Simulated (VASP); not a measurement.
Wanted: the native input for a VASP 6.6.1 run.

* Task: relaxation of cell and atoms
* Functional: PBE
* Potentials or basis: VASP PAW PBE potentials, release 64 (Tl_d, Ru_pv)
* Cutoff: 600 eV
* k mesh: 6 × 6 × 6
* Occupations: gaussian, width 0.1 eV
* Spin: no spin polarisation
* Dipole correction: no
* Further INCAR settings: ALGO = Normal; EDIFF = 1e-07; IBRION = 2; EDIFFG = -0.04; NSW = 90; ISIF = 3

The structure of Tl2Ru lies in POSCAR:

```
Tl2Ru
1.0
    1.9160841553      1.1062517028      5.7870643080
   -1.9160841553      1.1062517028      5.7870643080
    0.0000000000     -2.2125034057      5.7870643080
Tl Ru
2 1
Direct
    0.7500000000      0.7500000000      0.7500000000
    0.2500000000      0.2500000000      0.2500000000
    0.0000000000      0.0000000000      0.0000000000
```

These files were run (other wordings do the same):

INCAR

```
SYSTEM = Tl2Ru
ALGO = Normal
EDIFF = 1E-7
EDIFFG = -0.04
ENCUT = 600
GGA = PE
IBRION = 2
ISIF = 3
ISMEAR = 0
LASPH = .TRUE.
LCHARG = .FALSE.
LREAL = .FALSE.
LWAVE = .FALSE.
NELM = 80
NSW = 90
PREC = Accurate
SIGMA = 0.1
```

KPOINTS

```
k-points
0
G
  6 6 6
  0 0 0
```

Potentials or basis: VASP PAW PBE potentials, release 64 (Tl_d, Ru_pv).

Run with:

```bash
$ cat potpaw_PBE.64/Tl_d/POTCAR potpaw_PBE.64/Ru_pv/POTCAR > POTCAR
$ mpirun -np 1 vasp_std > vasp.out
```

It gave:

The relaxed volume is 22.53 Å³/atom, the relaxed cell is a = 7.128 Å, b = 7.128 Å, c = 7.128 Å, α = 27.38°, β = 27.38°, γ = 27.38° and the space group after relaxing (to 0.1 Å) is R-3m (No. 166). The energy gained by relaxing is 166.2 meV/atom and the ionic steps are 26. The pressure after relaxing is -0.2 GPa and the largest force after relaxing is 0.032 eV/Å. The band gap on the k mesh is zero (bands 20 and 21 overlap by 0.66 eV).

Caveat: a cell axis changed by over 15 % at a fixed basis, so the end point is rough; spin-orbit coupling is left out, which moves the levels of the heavy elements.

It took 40 min on 1 thread of Intel(R) Xeon(R) Platinum 8259CL CPU @ 2.50GHz (Skylake/Cascade Lake), with other jobs on the host, peak memory 0.43 GiB.
